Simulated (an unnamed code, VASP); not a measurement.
One calculation of BaTiO3, two programs

INCAR

```
SYSTEM = BaTiO3
ALGO = Normal ; EDIFF = 1E-7
ENCUT = 520 ; GGA = PE
ISIF = 2 ; ISMEAR = -1
LASPH = .TRUE. ; LCHARG = .TRUE.
LELF = .TRUE. ; LREAL = .FALSE.
LVHAR = .TRUE. ; LWAVE = .FALSE.
NBANDS = 28 ; NELM = 60
PREC = Accurate ; SIGMA = 0.03
```

File KPOINTS:

```
k-points
0
G
  7 7 7
  0 0 0
```

POSCAR

```
BaTiO3
1.0
    3.9998000000     -0.0399980000     -0.0399980000
   -0.0399980000      3.9998000000     -0.0399980000
   -0.0401800000     -0.0401800000      4.0180000000
Ba Ti O
1 1 3
Direct
    0.0000000000      0.0000000000      0.0000000000
    0.5000000000      0.5000000000      0.5000000000
    0.5000000000      0.5000000000      0.0000000000
    0.5000000000      0.0000000000      0.5000000000
    0.0000000000      0.5000000000      0.5000000000
```

Input for the unnamed code:

```yaml
crystal:
  lattice:
    - [3.9998, -0.039998, -0.039998]
    - [-0.039998, 3.9998, -0.039998]
    - [-0.04018, -0.04018, 4.018]
  atoms:
    - { symbol: Ba, position: [0.0, 0.0, 0.0] }
    - { symbol: Ti, position: [0.5, 0.5, 0.5] }
    - { symbol: O, position: [0.5, 0.5, 0.0] }
    - { symbol: O, position: [0.5, 0.0, 0.5] }
    - { symbol: O, position: [0.0, 0.5, 0.5] }
kpoints:
  mp_grid: { grid: [7, 7, 7] }
  band_path:
    path:
      - [0.0, 0.0, 0.0]
      - [-0.5, 0.5, 0.0]
      - [-0.5, 0.5, 0.5]
      - [0.0, 0.0, 0.5]
      - [0.0, 0.0, 0.0]
      - [-0.5, 0.0, 0.5]
      - [0.0, 0.0, 0.0]
      - [-0.5, 0.0, 0.0]
    npoints: 5
scf:
  occupations: { method: fermi_dirac, width: 0.03 }
hamiltonian:
  xc: pbe
  pseudopotentials: { kind: all_electron, lapw: { basis_error: 0.001 } }
output:
  forces: true
  stress: true
  eigenvalues: true
```

Change from the starting cell: equal xy, yz and zx shear strains of -2 %.

Alike in both runs: task single point; functional PBE; k mesh 7 × 7 × 7; occupations fermi-dirac, width 0.03 eV; no spin polarisation.

```csv
,VASP,unnamed code
version,VASP 6.6.1,unnamed code
potentials or method,"VASP PAW PBE potentials, release 64 (Ba_sv, Ti_sv, O), cutoff 520 eV","all-electron LAPW, scalar-relativistic"
```

```csv
,VASP,unnamed code,unnamed code less VASP
gap on the k mesh at the Fermi level (eV),1.70,1.72,+0.027
pressure (GPa),3.6,1.8,-1.77
"traceless stress, the component that is largest in VASP (GPa)",2.53,2.45,-0.074
```

The unnamed code ran all-electron here, and VASP with PAW potentials.

Spin-orbit coupling is off throughout.

Time and hardware:

|  | unnamed code | VASP |
| --- | --- | --- |
| wall time | 41 s | not given |
| run on | 2 threads | 1 core |
| processor | Intel Xeon 6975P-C (Granite Rapids) | virtual AMD Turin |
| launch command | `dft run input.yaml --threads 2 --pin off --max-ram 6144MiB --backend cpu --events-out ev --progress --plain --runs-dir out` | `mpirun -np 1 vasp_std > vasp.out` |

Each run was timed once on a shared host, so it is rough. A time includes anything else that the run computed. The unnamed code was a development build. These times show the scale of the cost.
